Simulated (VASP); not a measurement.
# F (C2/c) in VASP: a series of runs

Runs on F. Level: PBE. Tasks: single point.

All numbers are computed with VASP 6.6.1; they aren't measurements. Logs are shortened: lines on timing, memory, paths and dates and some standing lists are left out, and cuts for length are marked.

**1. The cell of the first run**

The structure is monoclinic, space group C2/c (No. 15). Conventional cell: a = 4.831 Å, b = 3.200 Å, c = 6.483 Å, α = 90.00°, β = 90.12°, γ = 90.00°. Within 1.9 Å of F (site symmetry 1) lie 1 F at 1.40 Å.

**2. Single point, PBE (biaxial xy strain -1.9%)**

File INCAR:

```
ALGO = Normal ; EDIFF = 1E-6
ENCUT = 520 ; GGA = PE
ISIF = 2 ; ISMEAR = -1
LASPH = True ; LCHARG = False
LREAL = False ; LWAVE = False
NBANDS = 22 ; NELM = 100
PREC = Accurate ; SIGMA = 0.02
```

File KPOINTS:

```
k-points
0
Gamma
  10 10 4
```

File POSCAR:

```
F
1.0
    2.4131009888     -1.6000012565      0.1027353268
    2.4131009888      1.6000012565      0.1027353268
   -0.2894017999      0.0000000000      6.4767010582
F
4
Direct
    0.5961378966      0.9038635765      0.5971035970
    0.0961364235      0.4038621034      0.9028964030
    0.4038621034      0.0961364235      0.4028964030
    0.9038635765      0.5961378966      0.0971035970
```

Potentials or basis: VASP PAW PBE potentials, release 64 (F).

Run with:

```
$ cat potpaw_PBE.64/F/POTCAR > POTCAR
$ mpirun -np 1 vasp_std > vasp.out
```

OUTCAR:

```text
EDIFF = 1E-6
   ENCUT = 520
   GGA = PE
   ISIF = 2
   ISMEAR = -1
   LASPH = True
   LREAL = False
   NELM = 100
   PREC = Accurate

 ion  position               nearest neighbor table
   1  0.596  0.904  0.597-   3 1.40
   2  0.096  0.404  0.903-   4 1.40
   3  0.404  0.096  0.403-   1 1.40
   4  0.904  0.596  0.097-   2 1.40

  LATTYP: Found a base centered monoclinic cell.
 ALAT       =     4.8305738498
 B/A-ratio  =     0.6624476951
 C/A-ratio  =     1.3421104368
 COS(beta)  =    -0.0021055240

  Lattice vectors:

 A1 = (   2.4131009888,  -1.6000012565,   0.1027353268)
 A2 = (   2.4131009888,   1.6000012565,   0.1027353268)
 A3 = (  -0.2894017999,   0.0000000000,   6.4767010582)

Analysis of symmetry for initial positions (statically):
=====================================================================
 Subroutine PRICEL returns:
 Original cell was already a primitive cell.

 Routine SETGRP: Setting up the symmetry group for a
 base centered monoclinic supercell.

 Subroutine GETGRP returns: Found  4 space group operations
 (whereof  2 operations were pure point group operations)
 out of a pool of  4 trial point group operations.

The static configuration has the point symmetry S_2 .
 The point group associated with its full space group is C_2h.

Analysis of symmetry for dynamics (positions and initial velocities):
=====================================================================
 Subroutine PRICEL returns:
 Original cell was already a primitive cell.

 Routine SETGRP: Setting up the symmetry group for a
 base centered monoclinic supercell.

 Subroutine GETGRP returns: Found  4 space group operations
 (whereof  2 operations were pure point group operations)
 out of a pool of  4 trial point group operations.

The dynamic configuration has the point symmetry S_2 .
 The point group associated with its full space group is C_2h.

 Subroutine INISYM returns: Found  4 space group operations
 (whereof  2 operations are pure point group operations),
 and found     1 'primitive' translations

----------------------------------------------------------------------------------------

                                     Primitive cell

  volume of cell :      50.1078

  direct lattice vectors                    reciprocal lattice vectors
     2.413100989 -1.600001256  0.102735327     0.206808845 -0.312499755  0.009240947
     2.413100989  1.600001256  0.102735327     0.206808845  0.312499755  0.009240947
    -0.289401800  0.000000000  6.476701058    -0.006560925  0.000000000  0.154106427

  length of vectors
     2.897173614  2.897173614  6.483163580     0.374848489  0.374848489  0.154246026

  position of ions in fractional coordinates (direct lattice)
     0.596137897  0.903863577  0.597103597
     0.096136423  0.403862103  0.902896403
     0.403862103  0.096136423  0.402896403
     0.903863577  0.596137897  0.097103597

  ion indices of the primitive-cell ions
   primitive index   ion index
                 1           1
                 2           2
                 3           3
                 4           4

----------------------------------------------------------------------------------------

 KPOINTS: k-points

Automatic generation of k-mesh.
 Grid dimensions read from file:
 generate k-points for:   10   10    4

 Generating k-lattice:

  Cartesian coordinates                     Fractional coordinates (reciprocal lattice)
     0.020680884 -0.031249975  0.000924095     0.100000000 -0.000000000  0.000000000
     0.020680884  0.031249975  0.000924095    -0.000000000  0.100000000  0.000000000
    -0.001640231  0.000000000  0.038526607    -0.000000000 -0.000000000  0.250000000

  Length of vectors
     0.037484849  0.037484849  0.038561506

  Shift w.r.t. Gamma in fractional coordinates (k-lattice)
     0.000000000  0.000000000  0.000000000

 Subroutine IBZKPT returns following result:
 ===========================================

 Found    117 irreducible k-points:

 Following reciprocal coordinates:
            Coordinates               Weight
  0.000000  0.000000  0.000000      1.000000
  0.100000  0.000000  0.000000      4.000000
  0.200000  0.000000  0.000000      4.000000
  0.300000  0.000000  0.000000      4.000000
  0.400000  0.000000  0.000000      4.000000
  0.500000 -0.000000  0.000000      2.000000
[... 16 lines left out ...]
  0.300000  0.300000  0.000000      2.000000
  0.400000  0.300000  0.000000      4.000000
 [... further k-points ...]
   k-points           NKPTS =    117   k-points in BZ     NKDIM =    117   number of bands    NBANDS=     22
   number of dos      NEDOS =    301   number of ions     NIONS =      4
   total plane-waves  NPLWV =  27648
   dimension x,y,z NGX =    24 NGY =   24 NGZ =   48
   dimension x,y,z NGXF=    48 NGYF=   48 NGZF=   96
   ions per type =               4
   NGX,Y,Z   is equivalent  to a cutoff of  13.77, 13.77, 12.31 a.u.
   NGXF,Y,Z  is equivalent  to a cutoff of  27.54, 27.54, 24.62 a.u.
 SYSTEM =  unknown system
   PREC   = accura    normal or accurate (medium, high low for compatibility)
   ISTART =      0    job   : 0-new  1-cont  2-samecut
   ICHARG =      2    charge: 1-file 2-atom 10-const
   ISPIN  =      1    spin polarized calculation?
   LNONCOLLINEAR =      F non collinear calculations
   LSORBIT =      F    spin-orbit coupling
   LASPH  =      T    aspherical Exc in radial PAW
   ENCUT  =  520.0 eV  38.22 Ry    6.18 a.u.   5.39  5.39 12.05*2*pi/ulx,y,z
   NELM   =    100;   NELMIN=  2; NELMDL= -5     # of ELM steps
   EDIFF  = 0.1E-05   stopping-criterion for ELM
   LREAL  =      F    real-space projection
   EDIFFG = 0.1E-04   stopping-criterion for IOM
   NSW    =      0    number of steps for IOM
   IBRION =     -1    ionic relax: 0-MD 1-quasi-New 2-CG
   NFREE  =      0    steps in history (QN), initial steepest desc. (CG)
   ISIF   =      2    stress and relaxation
   ISYM   =      2    0-nonsym 1-usesym 2-fastsym
   POTIM  = 0.5000    time-step for ionic-motion
   TEBEG  =    0.0;   TEEND  =   0.0 temperature during run
   PSTRESS=    0.0 pullay stress
   NELECT =      28.0000    total number of electrons
   NUPDOWN=      -1.0000    fix difference up-down
   EMIN   =  10.00;   EMAX   =-10.00  energy-range for DOS
   EFERMI =   0.00;   METHOD = LEGACY
   ISMEAR =    -1;   SIGMA  =   0.02  broadening in eV -4-tet -1-fermi 0-gaus
   EFERMI_NEDOS =   21; number of points for ismear=-14 and -15
   IALGO  =     38    algorithm
   IMIX   =      4    mixing-type and parameters
     AMIX     =   0.40;   BMIX     =  1.00
     AMIX_MAG =   1.60;   BMIX_MAG =  1.00
  volume/ion in A,a.u.               =      12.53        84.54
  Fermi-wavevector in a.u.,A,eV,Ry     =   1.348422  2.548148 24.738682  1.818242
  Thomas-Fermi vector in A             =   2.476092
   LORBIT       =      0    0 simple, 1 ext, 2 COOP (PROOUT), +10 PAW based schemes
   GGA     = PE    functional components
   LHFCALC =     F    Hartree Fock is set to
   AEXX    =    0.0000 exact exchange contribution
   IVDW    =     0    specifies the selected vdW correction
   LEPSILON=     F    determine dielectric tensor
   LRPA    =     F    only Hartree local field effects (RPA)
 non-spin polarized calculation
  energy-cutoff  :      520.00
  volume of cell :       50.11
 maximum number of plane-waves:      1365
 NGX is ok and might be reduce to    24

 number of electron      28.0000023 magnetization

 Free energy of the ion-electron system (eV)
  ---------------------------------------------------
  ext. energy  EPLUGINS =         0.00000000
  ---------------------------------------------------
  free energy    TOTEN  =        -7.11664386 eV

  energy without entropy =       -7.11664386  energy(sigma->0) =       -7.11664386

 E-fermi :  -3.4140     XC(G=0):  -8.7743

 val. band max:       -3.8496040345   @ k =   0.0000   0.0000   0.0000
 cond. band min:      -1.0082716448   @ k =   0.0000   0.0000   0.0000
 fundamental gap:      2.8413323896
 Fermi energy:        -3.4140118308

 k-point     1 :       0.0000    0.0000    0.0000
  band No.  band energies     occupation
      1     -29.2687      2.00000
      2     -29.0583      2.00000
      3     -22.8131      2.00000
      4     -22.2121      2.00000
      5     -10.8719      2.00000
      6      -9.7207      2.00000
[... 14 lines left out ...]
     21      17.8702      0.00000
     22      19.1130      0.00000

 k-point     2 :       0.1000    0.0000    0.0000
  band No.  band energies     occupation
      1     -29.2448      2.00000
      2     -29.0445      2.00000
      3     -22.7929      2.00000
      4     -22.2213      2.00000
      5     -10.8543      2.00000
      6      -9.7479      2.00000
[... 14 lines left out ...]
     21      17.8740      0.00000
     22      17.9619      0.00000

 k-point     3 :       0.2000    0.0000    0.0000
  band No.  band energies     occupation
      1     -29.1806      2.00000
      2     -29.0087      2.00000
      3     -22.7357      2.00000
      4     -22.2510      2.00000
      5     -10.8014      2.00000
      6      -9.8308      2.00000
[... 14 lines left out ...]
     21      16.3802      0.00000
     22      18.0537      0.00000

 k-point     4 :       0.3000    0.0000    0.0000
  band No.  band energies     occupation
      1     -29.0948      2.00000
      2     -28.9686      2.00000
      3     -22.6526      2.00000
      4     -22.3016      2.00000
      5     -10.7097      2.00000
      6      -9.9723      2.00000
[... 14 lines left out ...]
     21      15.8448      0.00000
     22      16.3893      0.00000

 k-point     5 :       0.4000    0.0000    0.0000
  band No.  band energies     occupation
      1     -29.0131      2.00000
      2     -28.9465      2.00000
      3     -22.5565      2.00000
      4     -22.3728      2.00000
      5     -10.5710      2.00000
      6     -10.1672      2.00000
[... 14 lines left out ...]
     21      14.5113      0.00000
     22      14.9940      0.00000

 k-point     6 :       0.5000   -0.0000    0.0000
  band No.  band energies     occupation
      1     -28.9600      2.00000
      2     -28.9596      2.00000
      3     -22.4605      2.00000
      4     -22.4595      2.00000
      5     -10.3830      2.00000
      6     -10.3818      2.00000
[... 14 lines left out ...]
     21      13.6994      0.00000
     22      13.7133      0.00000

 k-point     7 :       0.1000    0.1000    0.0000
  band No.  band energies     occupation
      1     -29.2414      2.00000
      2     -29.0369      2.00000
      3     -22.7897      2.00000
      4     -22.2053      2.00000
      5     -10.8480      2.00000
      6      -9.7300      2.00000
[... 324 lines left out ...]
      6     -10.2886      2.00000
[... 14 lines left out ...]
     21      13.8652      0.00000
     22      14.7485      0.00000

 k-point    21 :      -0.3000    0.2000   -0.0000
  band No.  band energies     occupation
      1     -28.9759      2.00000
      2     -28.9448      2.00000
      3     -22.5027      2.00000
      4     -22.4151      2.00000
      5     -10.4889      2.00000
      6     -10.2384      2.00000
[... 14 lines left out ...]
     21      14.9243      0.00000
     22      15.6812      0.00000

 k-point    22 :      -0.2000    0.2000    0.0000
  band No.  band energies     occupation
      1     -29.0532      2.00000
      2     -28.9641      2.00000
      3     -22.6041      2.00000
      4     -22.3568      2.00000
      5     -10.6466      2.00000
      6     -10.0794      2.00000
[... 14 lines left out ...]
     21      16.1674      0.00000
     22      16.5168      0.00000

 k-point    23 :       0.3000    0.3000    0.0000
  band No.  band energies     occupation
      1     -29.0793      2.00000
      2     -28.9080      2.00000
      3     -22.6495      2.00000
      4     -22.1682      2.00000
      5     -10.6872      2.00000
      6      -9.7849      2.00000
[... 14 lines left out ...]
     21      16.0750      0.00000
     22      16.5759      0.00000

 k-point    24 :       0.4000    0.3000    0.0000
  band No.  band energies     occupation
      1     -29.0301      2.00000
      2     -28.8763      2.00000
      3     -22.6057      2.00000
      4     -22.1767      2.00000
      5     -10.6282      2.00000
      6      -9.8301      2.00000
[... 14 lines left out ...]
     21      15.2099      0.00000
     22      16.1865      0.00000

 [... further k-points ...]

------------------------ aborting loop because EDIFF is reached ----------------------------------------

  FORCE on cell =-STRESS in cart. coord.  units (eV):
  Direction    XX          YY          ZZ          XY          YZ          ZX
  --------------------------------------------------------------------------------------
  -------------------------------------------------------------------------------------
  Total        1.0688558      1.4786350      3.0060617      0.0000000      0.0000000     -0.0850978
  in kB       34.1762692     47.2788067     96.1177084      0.0000000      0.0000000     -2.7209701
  external PRESSURE =      59.1909281 kB  Pullay stress =       0.0000000 kB

 VOLUME and BASIS-vectors are now :
 -----------------------------------------------------------------------------
  energy-cutoff  :      520.00
  volume of cell :       50.11
      direct lattice vectors                 reciprocal lattice vectors
     2.413100989 -1.600001256  0.102735327     0.206808845 -0.312499755  0.009240947
     2.413100989  1.600001256  0.102735327     0.206808845  0.312499755  0.009240947
    -0.289401800  0.000000000  6.476701058    -0.006560925  0.000000000  0.154106427

 POSITION                                       TOTAL-FORCE (eV/Angst)
 -----------------------------------------------------------------------------------
      3.44685      0.49236      4.02136        -0.039685     -0.421863      0.906979
      0.94525      0.49236      5.89916         0.039685     -0.421863     -0.906979
      1.08995     -0.49236      2.66081         0.039685      0.421863     -0.906979
      3.59155     -0.49236      0.78301        -0.039685      0.421863      0.906979
 -----------------------------------------------------------------------------------
    total drift:                                0.000000     -0.000000      0.000000

  FREE ENERGIE OF THE ION-ELECTRON SYSTEM (eV)
  ---------------------------------------------------
  free  energy   TOTEN  =        -7.1166438562 eV

  energy  without entropy=       -7.1166438562  energy(sigma->0) =       -7.11664386
```

Wall time 2.3 min (1 thread of Intel Xeon 8259CL, shared host); peak memory 0.22 GiB.

What came out:

* Free energy: -7.1166 eV
* Pressure: 5.9 GPa
* Largest force: 1.001 eV/Å
* Band gap on the k mesh: 2.84 eV

Forces in eV/Å, atoms in the order of the input:
```
F   -0.040 -0.422  0.907
F    0.040 -0.422 -0.907
F    0.040  0.422 -0.907
F   -0.040  0.422  0.907
```

Caveat: the cell differs from its parent crystal (biaxial xy strain -1.9%); the stress differs along the axes, from 3 to 10 GPa; this functional lacks dispersion, which holds the molecules together, so the pressure and a relaxed volume are unreliable; forces of over 1 eV/Å act on the atoms, so gaps and moduli don't describe the material at rest.

**3. Single point, PBE (strain -0.6%)**

File INCAR:

```
SYSTEM = F
ALGO     = Normal         ! electronic algorithm
EDIFF    = 1E-7           ! SCF threshold, eV
ENCUT    = 520            ! plane-wave cutoff, eV
GGA      = PE             ! functional
ISIF     = 2              ! what is computed and relaxed
ISMEAR   = -1             ! smearing method
LASPH    = .TRUE.         ! aspherical terms in the spheres
LCHARG   = .TRUE.         ! write CHGCAR
LELF     = .TRUE.         ! ELF
LREAL    = .FALSE.        ! projectors in reciprocal space
LVHAR    = .TRUE.       
LWAVE    = .FALSE.        ! write WAVECAR
NBANDS   = 22             ! bands
NELM     = 60             ! most SCF steps
PREC     = Accurate       ! precision mode
SIGMA    = 0.02           ! smearing width, eV
```

File KPOINTS:

```
k-points
0
G
  10 10 4
  0 0 0
```

File POSCAR:

```
F
1.0
    2.4433477453     -1.6200563013      0.1020778207
    2.4433477453      1.6200563013      0.1020778207
   -0.2930292759      0.0000000000      6.4352501714
F
4
Direct
    0.5975522268      0.9025922744      0.5970965154
    0.0974077256      0.4024477732      0.9029034846
    0.4024477732      0.0974077256      0.4029034846
    0.9025922744      0.5975522268      0.0970965154
```

Potentials or basis: VASP PAW PBE potentials, release 64 (F).

Run with:

```
$ cat potpaw_PBE.64/F/POTCAR > POTCAR
$ mpirun -np 1 vasp_std > vasp.out
```

OUTCAR:

```text
SYSTEM = F
   EDIFF = 1E-7
   ENCUT = 520
   GGA = PE
   ISIF = 2
   ISMEAR = -1
   LASPH = .TRUE.
   LREAL = .FALSE.
   NELM = 60
   PREC = Accurate

 ion  position               nearest neighbor table
   1  0.598  0.903  0.597-   3 1.40
   2  0.097  0.402  0.903-   4 1.40
   3  0.402  0.097  0.403-   1 1.40
   4  0.903  0.598  0.097-   2 1.40

  LATTYP: Found a base centered monoclinic cell.
 ALAT       =     4.8909582235
[... 800 lines left out ...]

  FORCE on cell =-STRESS in cart. coord.  units (eV):
  Direction    XX          YY          ZZ          XY          YZ          ZX
  --------------------------------------------------------------------------------------
  -------------------------------------------------------------------------------------
  Total        0.9091818      1.4037813      2.9627880      0.0000000      0.0000000     -0.0895197
  in kB       28.5381014     44.0629752     92.9982867      0.0000000      0.0000000     -2.8099140
  external PRESSURE =      55.1997877 kB  Pullay stress =       0.0000000 kB

 VOLUME and BASIS-vectors are now :
 -----------------------------------------------------------------------------
  energy-cutoff  :      520.00
  volume of cell :       51.04
      direct lattice vectors                 reciprocal lattice vectors
     2.443347745 -1.620056301  0.102077821     0.204248711 -0.308631249  0.009300470
     2.443347745  1.620056301  0.102077821     0.204248711  0.308631249  0.009300470
    -0.293029276  0.000000000  6.435250171    -0.006479706  0.000000000  0.155099061

 POSITION                                       TOTAL-FORCE (eV/Angst)
 -----------------------------------------------------------------------------------
      3.49041      0.49418      3.99560        -0.039626     -0.438445      0.903692
      0.95674      0.49418      5.86143         0.039626     -0.438445     -0.903692
      1.10326     -0.49418      2.64381         0.039626      0.438445     -0.903692
      3.63692     -0.49418      0.77797        -0.039626      0.438445      0.903692
 -----------------------------------------------------------------------------------
    total drift:                                0.000000     -0.000000      0.000000

  FREE ENERGIE OF THE ION-ELECTRON SYSTEM (eV)
  ---------------------------------------------------
  free  energy   TOTEN  =        -7.1393479849 eV

  energy  without entropy=       -7.1393479849  energy(sigma->0) =       -7.13934798
```

stdout:

```text
POSCAR found type information on POSCAR F
 POSCAR found :  1 types and       4 ions
 scaLAPACK will be used
 LDA part: xc-table for (Slater+PW92), standard interpolation
 POSCAR, INCAR and KPOINTS ok, starting setup
 FFT: planning ... GRIDC
 FFT: planning ... GRID_SOFT
 FFT: planning ... GRID
 WAVECAR not read
 entering main loop
```

Wall time 2.3 min (1 thread of Intel Xeon 8259CL, shared host); peak memory 0.22 GiB.

What came out:

- Free energy: -7.1393 eV
- Pressure: 5.5 GPa
- Largest force: 1.005 eV/Å
- Band gap on the k mesh: 2.90 eV

Forces on the atoms (eV/Å):
```
F   -0.040 -0.438  0.904
F    0.040 -0.438 -0.904
F    0.040  0.438 -0.904
F   -0.040  0.438  0.904
```

Stress tensor (GPa, compression positive):
```
 2.85  0.00 -0.28
 0.00  4.41  0.00
-0.28  0.00  9.30
```

Caveat: the cell differs from its parent crystal (strain -0.6%); the stress differs along the axes, from 3 to 9 GPa; this functional lacks dispersion, which holds the molecules together, so the pressure and a relaxed volume are unreliable; forces of over 1 eV/Å act on the atoms, so gaps and moduli don't describe the material at rest.

[end of part 1 of 2]
